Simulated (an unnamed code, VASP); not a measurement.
One calculation of MnPt2, two programs

POSCAR

```
MnPt2
1.0
    2.8960193503      0.0000000000      0.0000000000
   -1.4480096751      2.5080263272      0.0000000000
    0.0000000000      0.0000000000      6.6184678581
Pt Mn
2 1
Direct
    0.6666666667      0.3333333333      0.3162060000
    0.3333333333      0.6666666667      0.6837940000
    0.0000000000      0.0000000000      0.0000000000
```

Contents of INCAR.step1:

```
SYSTEM = MnPt2
  PREC = Accurate
  ENCUT = 520
  ISMEAR = -1
  SIGMA = 0.05
  LREAL = .FALSE.
  LASPH = .TRUE.
  NELM = 150
  ISPIN = 2
  MAGMOM = 0 0 4
  LMAXMIX = 4
  NBANDS = 28
  GGA = PE
  ALGO = Normal
  EDIFF = 1E-4
  LWAVE = .TRUE.
  LCHARG = .FALSE.
```

The input INCAR.step2:

```
SYSTEM = MnPt2
  PREC = Accurate
  ENCUT = 520
  EDIFF = 1E-7
  ISMEAR = -1
  SIGMA = 0.05
  LREAL = .FALSE.
  LASPH = .TRUE.
  NELM = 150
  ALGO = Normal
  ISIF = 2
  LWAVE = .FALSE.
  LCHARG = .TRUE.
  ISPIN = 2
  MAGMOM = 0 0 4
  LORBIT = 11
  LMAXMIX = 4
  METAGGA = R2SCAN
  LMIXTAU = .TRUE.
  LELF = .TRUE.
  LVHAR = .TRUE.
  NBANDS = 28
  ISTART = 1
```

The input KPOINTS:

```
Automatic mesh
0
G
  11 11 4
  0 0 0
```

Contents of input.yaml:

```yaml
crystal:
  lattice:
    - [2.8960193503, 0.0, 0.0]
    - [-1.4480096751, 2.5080263272, 0.0]
    - [0.0, 0.0, 6.6184678581]
  atoms:
    - { symbol: Pt, position: [0.6666666667, 0.3333333333, 0.316206] }
    - { symbol: Pt, position: [0.3333333333, 0.6666666667, 0.683794] }
    - { symbol: Mn, position: [0.0, 0.0, 0.0], spin: 4.0 }
hamiltonian:
  xc: r2scan
  pseudopotentials: { kind: paw }
magnetization:
  spin_polarized: true
kpoints:
  mp_grid: { grid: [11, 11, 4] }
scf:
  occupations: { method: fermi_dirac, width: 0.05 }
output:
  forces: true
  stress: true
  eigenvalues: true
```

Alike in both runs: task single point; functional r2SCAN; k mesh 11 × 11 × 4; occupations fermi-dirac, width 0.05 eV; collinear spin.

|  | VASP | unnamed code |
| --- | --- | --- |
| version | VASP 6.6.1 | unnamed code |
| potentials or method | VASP PAW PBE potentials, release 64 (Pt, Mn_pv) | unnamed-code PAW |
| plane-wave cutoff (eV) | 520 | 500 |
| valence electrons in the cell | 33 | 51 |

The unnamed code gave:

| Quantity | Value |
| --- | --- |
| gap on the k mesh at the Fermi level (eV) | none |
| pressure (GPa) | -9.1 |
| traceless stress, the component that is largest in VASP (GPa) | 0.59 |
| rms of the force components (eV/Å) | 0.025 |
| net moment per atom (μB) | 1.61 |
| size of the moment on the site where the two differ most (μB) | 0.32 |

Which values does VASP return?

gap on the k mesh at the Fermi level (eV): none; pressure (GPa): -8.8; traceless stress, the component that is largest in VASP (GPa): 0.71; rms of the force components (eV/Å): 0.021; net moment per atom (μB): 1.61; size of the moment on the site where the two differ most (μB): 0.29.

VASP's potentials were made for PBE, not for r2SCAN. Site moments also hang on the region over which each program counts them. Atom by atom the forces differ by 0.003 eV/Å (rms over components). A gap of «none» marks a metal or a gap that the smearing closes. VASP's potentials hold 33 valence electrons a cell and the unnamed code's 51, so a difference there can come from the potentials and not from the codes.

Spin-orbit coupling is off throughout. Noted on the unnamed code's run: the magnetic or orbital state may not be the lowest.

Time and hardware:

- unnamed code: 27 s of wall time on 1 thread of an Intel Xeon at 2.3 GHz, started by `dft run input.yaml --threads 1 --pin off --max-ram 3584MiB --backend cpu --events-out ev --progress --plain --runs-dir out`.

Each time is that of a single run on a host shared with other jobs, which can slow it. A run may also have computed things that aren't shown. The unnamed code was a development build.
